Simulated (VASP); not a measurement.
# Mg (Im-3m) in VASP: a series of runs

The runs below take Mg through single point, relaxation of cell and atoms, with PBEsol.

Everything below comes from runs of VASP 6.6.1. Logs are shortened: lines on timing, memory, paths and dates and some standing lists are left out, and cuts for length are marked.

## Step 1: The cell of the first run

It takes space group Im-3m (No. 229, cubic). The conventional cell has a = 3.558 Å, b = 3.558 Å, c = 3.558 Å, α = 90.00°, β = 90.00°, γ = 90.00°. Mg (site symmetry m-3m) has 14 Mg at 3.08 to 3.56 Å within 4.1 Å.

## Step 2: Single point, PBEsol

File INCAR:

```
SYSTEM = Mg
PREC = Accurate
ENCUT = 520
EDIFF = 1E-7
ISMEAR = 0
SIGMA = 0.1
LREAL = .FALSE.
LASPH = .TRUE.
NELM = 80
ALGO = Fast
ISIF = 2
LWAVE = .FALSE.
LCHARG = .FALSE.
GGA = PS
NBANDS = 7
```

File KPOINTS:

```
regular mesh
0
G
  16 16 16
  0 0 0
```

File POSCAR:

```
Mg
1.0
   -1.7789124057      1.7789124057      1.7789124057
    1.7789124057     -1.7789124057      1.7789124057
    1.7789124057      1.7789124057     -1.7789124057
Mg
1
Direct
    0.0000000000      0.0000000000      0.0000000000
```

Potentials or basis: VASP PAW PBE potentials, release 64 (Mg).

Command:

```
cat potpaw_PBE.64/Mg/POTCAR > POTCAR
mpirun -np 1 vasp_std > vasp.out
```

OUTCAR:

```text
SYSTEM = Mg
   PREC = Accurate
   ENCUT = 520
   EDIFF = 1E-7
   ISMEAR = 0
   LREAL = .FALSE.
   LASPH = .TRUE.
   NELM = 80
   ISIF = 2
   GGA = PS

 ion  position               nearest neighbor table
   1  0.000  0.000  0.000-

  LATTYP: Found a body centered cubic cell.
 ALAT       =     3.5578248114

  Lattice vectors:

 A1 = (  -1.7789124057,   1.7789124057,   1.7789124057)
 A2 = (   1.7789124057,  -1.7789124057,   1.7789124057)
 A3 = (   1.7789124057,   1.7789124057,  -1.7789124057)

Analysis of symmetry for initial positions (statically):
=====================================================================
 Subroutine PRICEL returns:
 Original cell was already a primitive cell.

 Routine SETGRP: Setting up the symmetry group for a
 body centered cubic supercell.

 Subroutine GETGRP returns: Found 48 space group operations
 (whereof 48 operations were pure point group operations)
 out of a pool of 48 trial point group operations.

The static configuration has the point symmetry O_h .

Analysis of symmetry for dynamics (positions and initial velocities):
=====================================================================
 Subroutine PRICEL returns:
 Original cell was already a primitive cell.

 Routine SETGRP: Setting up the symmetry group for a
 body centered cubic supercell.

 Subroutine GETGRP returns: Found 48 space group operations
 (whereof 48 operations were pure point group operations)
 out of a pool of 48 trial point group operations.

The dynamic configuration has the point symmetry O_h .

 Subroutine INISYM returns: Found 48 space group operations
 (whereof 48 operations are pure point group operations),
 and found     1 'primitive' translations

----------------------------------------------------------------------------------------

                                     Primitive cell

  volume of cell :      22.5177

  direct lattice vectors                    reciprocal lattice vectors
    -1.778912406  1.778912406  1.778912406     0.000000000  0.281070613  0.281070613
     1.778912406 -1.778912406  1.778912406     0.281070613  0.000000000  0.281070613
     1.778912406  1.778912406 -1.778912406     0.281070613  0.281070613  0.000000000

  length of vectors
     3.081166669  3.081166669  3.081166669     0.397493873  0.397493873  0.397493873

  position of ions in fractional coordinates (direct lattice)
     0.000000000  0.000000000  0.000000000

  ion indices of the primitive-cell ions
[... 75 lines left out ...]
   LREAL  =      F    real-space projection
   EDIFFG = 0.1E-05   stopping-criterion for IOM
   NSW    =      0    number of steps for IOM
   IBRION =     -1    ionic relax: 0-MD 1-quasi-New 2-CG
   NFREE  =      0    steps in history (QN), initial steepest desc. (CG)
   ISIF   =      2    stress and relaxation
   ISYM   =      2    0-nonsym 1-usesym 2-fastsym
   POTIM  = 0.5000    time-step for ionic-motion
   TEBEG  =    0.0;   TEEND  =   0.0 temperature during run
   PSTRESS=    0.0 pullay stress
   NELECT =       2.0000    total number of electrons
   NUPDOWN=      -1.0000    fix difference up-down
   EMIN   =  10.00;   EMAX   =-10.00  energy-range for DOS
   EFERMI =   0.00;   METHOD = LEGACY
   ISMEAR =     0;   SIGMA  =   0.10  broadening in eV -4-tet -1-fermi 0-gaus
   EFERMI_NEDOS =   21; number of points for ismear=-14 and -15
   IALGO  =     68    algorithm
   IMIX   =      4    mixing-type and parameters
     AMIX     =   0.40;   BMIX     =  1.00
     AMIX_MAG =   1.60;   BMIX_MAG =  1.00
  volume/ion in A,a.u.               =      22.52       151.96
  Fermi-wavevector in a.u.,A,eV,Ry     =   0.730427  1.380307  7.259033  0.533524
  Thomas-Fermi vector in A             =   1.822394
   LORBIT       =      0    0 simple, 1 ext, 2 COOP (PROOUT), +10 PAW based schemes
   GGA     = PS    functional components
   LHFCALC =     F    Hartree Fock is set to
   AEXX    =    0.0000 exact exchange contribution
   IVDW    =     0    specifies the selected vdW correction
   LEPSILON=     F    determine dielectric tensor
   LRPA    =     F    only Hartree local field effects (RPA)
 non-spin polarized calculation
 RMM-DIIS sequential band-by-band and
 Gauss-broadening in eV      SIGMA  =   0.10
  energy-cutoff  :      520.00
  volume of cell :       22.52
 maximum number of plane-waves:       622
   NGX = 11   NGY = 11   NGZ = 11

 number of electron       2.0000000 magnetization

 Free energy of the ion-electron system (eV)
  ---------------------------------------------------
  ext. energy  EPLUGINS =         0.00000000
  ---------------------------------------------------
  free energy    TOTEN  =        -1.69606456 eV

  energy without entropy =       -1.69379144  energy(sigma->0) =       -1.69492800

 E-fermi :   2.7286     XC(G=0):  -8.5974

 val. band max:        2.7248424190   @ k =  -0.4375  -0.4375   0.1875
 cond. band min:       2.7723371731   @ k =  -0.4375  -0.4375   0.1250
 fundamental gap:      0.0474947541
 Fermi energy:         2.7285592433

 k-point     1 :       0.0000    0.0000    0.0000
  band No.  band energies     occupation
      1      -4.3161      2.00000
      2      15.8364      0.00000
      3      15.8364      0.00000
      4      15.8364      0.00000
      5      17.8811      0.00000
      6      17.8811      0.00000
      7      18.0699      0.00000
[... 221 lines left out ...]
 k-point    24 :       0.2500    0.1875    0.0000
  band No.  band energies     occupation
      1      -0.9312      2.00000
      2       6.0197      0.00000
      3       7.6329      0.00000
      4      11.7485      0.00000
      5      15.7387      0.00000
      6      17.2780      0.00000
      7      19.9692      0.00000

 [... further k-points ...]

------------------------ aborting loop because EDIFF is reached ----------------------------------------

  FORCE on cell =-STRESS in cart. coord.  units (eV):
  Direction    XX          YY          ZZ          XY          YZ          ZX
  --------------------------------------------------------------------------------------
  -------------------------------------------------------------------------------------
  Total       -0.0121694     -0.0121694     -0.0121694      0.0000000     -0.0000000      0.0000000
  in kB       -0.8658753     -0.8658753     -0.8658753      0.0000000     -0.0000000      0.0000000
  external PRESSURE =      -0.8658753 kB  Pullay stress =       0.0000000 kB

 VOLUME and BASIS-vectors are now :
 -----------------------------------------------------------------------------
  energy-cutoff  :      520.00
  volume of cell :       22.52
      direct lattice vectors                 reciprocal lattice vectors
    -1.778912406  1.778912406  1.778912406     0.000000000  0.281070613  0.281070613
     1.778912406 -1.778912406  1.778912406     0.281070613  0.000000000  0.281070613
     1.778912406  1.778912406 -1.778912406     0.281070613  0.281070613  0.000000000

 POSITION                                       TOTAL-FORCE (eV/Angst)
 -----------------------------------------------------------------------------------
      0.00000      0.00000      0.00000         0.000000     -0.000000     -0.000000
 -----------------------------------------------------------------------------------
    total drift:                                0.000000     -0.000000      0.000000

  FREE ENERGIE OF THE ION-ELECTRON SYSTEM (eV)
  ---------------------------------------------------
  free  energy   TOTEN  =        -1.6960645552 eV

  energy  without entropy=       -1.6937914411  energy(sigma->0) =       -1.69492800
```

OSZICAR:

```text
N       E                     dE             d eps       ncg     rms          rms(c)
DAV:   1    -0.103680072249E+01   -0.10368E+01   -0.73531E+02  2198   0.190E+02
DAV:   2    -0.170516793270E+01   -0.66837E+00   -0.63264E+00  2639   0.111E+01
DAV:   3    -0.170764361401E+01   -0.24757E-02   -0.24751E-02  2513   0.770E-01
DAV:   4    -0.170764770908E+01   -0.40951E-05   -0.40950E-05  3066   0.242E-02
DAV:   5    -0.170764771352E+01   -0.44392E-08   -0.44028E-08  2520   0.611E-04    0.680E-01
RMM:   6    -0.170148125581E+01    0.61665E-02   -0.25660E-04  2033   0.102E-01    0.433E-01
RMM:   7    -0.169605458318E+01    0.54267E-02   -0.11607E-03  2139   0.203E-01    0.227E-02
RMM:   8    -0.169606439034E+01   -0.98072E-05   -0.49677E-05  2172   0.437E-02    0.533E-03
RMM:   9    -0.169606455769E+01   -0.16736E-06   -0.30250E-06  2241   0.104E-02    0.447E-04
RMM:  10    -0.169606455515E+01    0.25435E-08   -0.36360E-07  2269   0.324E-03
   1 F= -.16960646E+01 E0= -.16949280E+01  d E =-.227311E-02
```

It took 17 s on 1 thread of Intel Xeon Platinum 8259CL at 2.50GHz (Skylake/Cascade Lake), shared host; peak memory 0.15 GiB.

What came out:

* Free energy: -1.6961 eV
* Pressure: -0.1 GPa
* Band gap on the k mesh: zero (band 1 reaches 6.62 eV, above the bottom of band 2 at 1.80 eV)

Caveat: the PAW data sets were made with another functional, which shifts forces and pressure a little.

## Step 3: Relaxation of cell and atoms, PBEsol

This run uses another cell than the first one, of 22.58 Å³/atom, 1.003 times its volume.

File INCAR:

```
  PREC = Accurate
  ENCUT = 600
  EDIFF = 1E-6
  ISMEAR = 0
  SIGMA = 0.1
  LREAL = F
  LASPH = T
  NELM = 80
  ALGO = Fast
  ISIF = 3
  LWAVE = F
  LCHARG = F
  GGA = PS
  IBRION = 2
  NSW = 80
  EDIFFG = -0.01
```

File KPOINTS:

```
Automatic mesh
0
Gamma
  16 16 16
```

File POSCAR:

```
Mg
1.0
   -1.7804390424      1.7804390424      1.7804390424
    1.7804390424     -1.7804390424      1.7804390424
    1.7804390424      1.7804390424     -1.7804390424
Mg
1
Direct
    0.0000000000      0.0000000000      0.0000000000
```

Potentials or basis: VASP PAW PBE potentials, release 64 (Mg).

Command:

```
cat potpaw_PBE.64/Mg/POTCAR > POTCAR
mpirun -np 1 vasp_std > vasp.out
```

OUTCAR:

```text
PREC = Accurate
   ENCUT = 600
   EDIFF = 1E-6
   ISMEAR = 0
   LREAL = F
   LASPH = T
   NELM = 80
   ISIF = 3
   GGA = PS
   IBRION = 2
   NSW = 80
   EDIFFG = -0.01

 ion  position               nearest neighbor table
   1  0.000  0.000  0.000-

  LATTYP: Found a body centered cubic cell.
 ALAT       =     3.5608780848

  Lattice vectors:

 A1 = (  -1.7804390424,   1.7804390424,   1.7804390424)
 A2 = (   1.7804390424,  -1.7804390424,   1.7804390424)
 A3 = (   1.7804390424,   1.7804390424,  -1.7804390424)

Analysis of symmetry for initial positions (statically):
=====================================================================
 Subroutine PRICEL returns:
 Original cell was already a primitive cell.

 Routine SETGRP: Setting up the symmetry group for a
 body centered cubic supercell.

 Subroutine GETGRP returns: Found 48 space group operations
 (whereof 48 operations were pure point group operations)
 out of a pool of 48 trial point group operations.

The static configuration has the point symmetry O_h .

Analysis of symmetry for dynamics (positions and initial velocities):
=====================================================================
 Subroutine PRICEL returns:
 Original cell was already a primitive cell.

 Routine SETGRP: Setting up the symmetry group for a
 body centered cubic supercell.

 Subroutine GETGRP returns: Found 48 space group operations
 (whereof 48 operations were pure point group operations)
 out of a pool of 48 trial point group operations.

The dynamic configuration has the point symmetry O_h .

 Subroutine INISYM returns: Found 48 space group operations
[... 160 lines left out ...]
  energy-cutoff  :      600.00
  volume of cell :       22.58
      direct lattice vectors                 reciprocal lattice vectors
    -1.780439042  1.780439042  1.780439042     0.000000000  0.280829609  0.280829609
     1.780439042 -1.780439042  1.780439042     0.280829609  0.000000000  0.280829609
     1.780439042  1.780439042 -1.780439042     0.280829609  0.280829609  0.000000000

 POSITION                                       TOTAL-FORCE (eV/Angst)
 -----------------------------------------------------------------------------------
      0.00000      0.00000      0.00000         0.000000     -0.000000     -0.000000
 -----------------------------------------------------------------------------------
    total drift:                               -0.000000     -0.000000     -0.000000

  FREE ENERGIE OF THE ION-ELECTRON SYSTEM (eV)
  ---------------------------------------------------
  free  energy   TOTEN  =        -1.6961245300 eV

  energy  without entropy=       -1.6938457527  energy(sigma->0) =       -1.69498514

--------------------------------------- Ionic step        2  -------------------------------------------

 number of electron       2.0000000 magnetization

 Free energy of the ion-electron system (eV)
  ---------------------------------------------------
  ext. energy  EPLUGINS =         0.00000000
  ---------------------------------------------------
  free energy    TOTEN  =        -1.69618322 eV

  energy without entropy =       -1.69391243  energy(sigma->0) =       -1.69504783

 E-fermi :   2.7340     XC(G=0):  -8.6006

 val. band max:        2.7295847903   @ k =  -0.4375  -0.4375   0.1875
 cond. band min:       2.7784856540   @ k =  -0.4375  -0.4375   0.1250
 fundamental gap:      0.0489008637
 Fermi energy:         2.7339591602

 k-point     1 :       0.0000    0.0000    0.0000
  band No.  band energies     occupation
      1      -4.3152      2.00000
      2      15.8489      0.00000
      3      15.8489      0.00000
      4      15.8489      0.00000
      5      17.8949      0.00000
[... 177 lines left out ...]
 k-point    24 :       0.2500    0.1875    0.0000
  band No.  band energies     occupation
      1      -0.9281      2.00000
      2       6.0269      0.00000
      3       7.6421      0.00000
      4      11.7609      0.00000
      5      15.7521      0.00000

 [... further k-points ...]
[... 5 lines left out ...]
  --------------------------------------------------------------------------------------
  -------------------------------------------------------------------------------------
  Total       -0.0071613     -0.0071613     -0.0071613      0.0000000      0.0000000      0.0000000
  in kB       -0.5100812     -0.5100812     -0.5100812      0.0000000      0.0000000      0.0000000
  external PRESSURE =      -0.5100812 kB  Pullay stress =       0.0000000 kB

 VOLUME and BASIS-vectors are now :
 -----------------------------------------------------------------------------
  energy-cutoff  :      600.00
  volume of cell :       22.49
      direct lattice vectors                 reciprocal lattice vectors
    -1.778284087  1.778284087  1.778284087     0.000000000  0.281169923  0.281169923
     1.778284087 -1.778284087  1.778284087     0.281169923  0.000000000  0.281169923
     1.778284087  1.778284087 -1.778284087     0.281169923  0.281169923  0.000000000

 POSITION                                       TOTAL-FORCE (eV/Angst)
 -----------------------------------------------------------------------------------
     -1.77828      1.77828      1.77828        -0.000000     -0.000000     -0.000000
 -----------------------------------------------------------------------------------
    total drift:                                0.000000      0.000000     -0.000000

  FREE ENERGIE OF THE ION-ELECTRON SYSTEM (eV)
  ---------------------------------------------------
  free  energy   TOTEN  =        -1.6961832222 eV

  energy  without entropy=       -1.6939124341  energy(sigma->0) =       -1.69504783

 reached required accuracy - stopping structural energy minimisation
```

Run time: 31 s. Hardware: 1 thread of Intel Xeon Platinum 8259CL at 2.50GHz (Skylake/Cascade Lake), shared host; peak memory 0.17 GiB.

Results:

```yaml
Free_energy: -1.6962 eV
Relaxed_volume: 22.49 Å³/atom
Relaxed_cell: a = 3.080 Å, b = 3.080 Å, c = 3.080 Å, α = 109.47°, β = 109.47°, γ = 109.47°
Space_group_after_relaxing_to_0.05_Å: Im-3m (No. 229)
Energy_gained_by_relaxing: 0.1 meV/atom
Ionic_steps: 2
Pressure_after_relaxing: -0.1 GPa
Band_gap_on_the_k_mesh: zero (band 1 reaches 6.62 eV, above the bottom of band 2 at 1.81 eV)
```

Final structure:
```
Mg
1.0
    -1.77828    1.77828    1.77828
     1.77828   -1.77828    1.77828
     1.77828    1.77828   -1.77828
Mg
1
Direct
  0.00000 0.00000 0.00000
```

Caveat: the PAW data sets were made with another functional, which shifts forces and pressure a little.
